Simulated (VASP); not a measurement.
A run of VASP 6.6.1 is set up as follows.

File INCAR:

```
PREC = Accurate
ENCUT = 520
EDIFF = 1E-6
ISMEAR = -1
SIGMA = 0.05
LREAL = False
LASPH = True
NELM = 200
ALGO = Normal
ISIF = 2
LWAVE = False
LCHARG = False
ISPIN = 2
MAGMOM = 0 0 0.167 0 0 0 0 0 0 0 0 0 0.167 0 0 0.167 0 0.167 0 0 0.167 0 0 0.167 0
LORBIT = 11
GGA = PS
ISYM = 0
NBANDS = 72
GGA_COMPAT = False
```

The input KPOINTS:

```
Automatic mesh
0
Gamma
  1 1 1
  0.25 0.25 0.25
```

The input POSCAR:

```
B13N12
1.0
    0.0000000000      3.6057950000      3.6057950000
    3.6057950000      0.0000000000      3.6057950000
    5.4086930000      5.4086930000      0.0000000000
B N
13 12
Direct
    0.9961750000      0.9915870000      0.9957150000
    0.9913060000      0.9948990000      0.6715320000
    0.4083510000      0.4666160000      0.2898150000
    0.0074590000      0.0050260000      0.3370930000
    0.5009250000      0.5020760000      0.9765110000
    0.4683910000      0.4674580000      0.6962640000
    0.9808610000      0.4928410000      0.0052270000
    0.5179520000      0.0151620000      0.3198490000
    0.9933400000      0.4964150000      0.6716510000
    0.4910800000      0.9868450000      0.0053160000
    0.0633450000      0.4790300000      0.2955270000
    0.4911600000      0.9918010000      0.6687980000
    0.4987600000      0.5292660000      0.4542200000
    0.1177910000      0.1149430000      0.0894900000
    0.1220170000      0.1251730000      0.7495050000
    0.7254380000      0.6759750000      0.3644280000
    0.1276140000      0.1222570000      0.4188460000
    0.6089470000      0.6200240000      0.0741340000
    0.6257530000      0.6218940000      0.7354640000
    0.1340870000      0.6231470000      0.0569460000
    0.6200430000      0.1426500000      0.4216190000
    0.1005980000      0.6188930000      0.7679080000
    0.6253080000      0.1302100000      0.0719600000
    0.1782390000      0.6516130000      0.4398420000
    0.6193510000      0.1061060000      0.7612510000
```

Potentials or basis: VASP PAW PBE potentials, release 64 (B, N).

Command:

```bash
$ cat potpaw_PBE.64/B/POTCAR potpaw_PBE.64/N/POTCAR > POTCAR
$ mpirun -np 1 vasp_std > vasp.out
```

(1) What does it give for the largest force?

(2) Estimate the site moments.

(3) Predict the net moment.

## Answers

(1) 0.042 eV/Å.

(2) B +0.00, +0.03, +0.01, +0.14, +0.02, +0.16 (each value once); N +0.00, +0.20, +0.01, +0.02, +0.05, +0.03 (each value once) μB.

(3) 1.00 μB per cell.

Caveat: the k points lie up to 1.51 Å⁻¹ apart, too coarse for converged energies, forces and pressures; the PAW data sets were made with another functional, which shifts forces and pressure a little.

Cost: the PBEsol single point behind this (25 atoms in its input) took 68 s on one MPI rank of Intel Xeon Platinum 8488C (Sapphire Rapids). The host was shared with other jobs, which can slow a run.
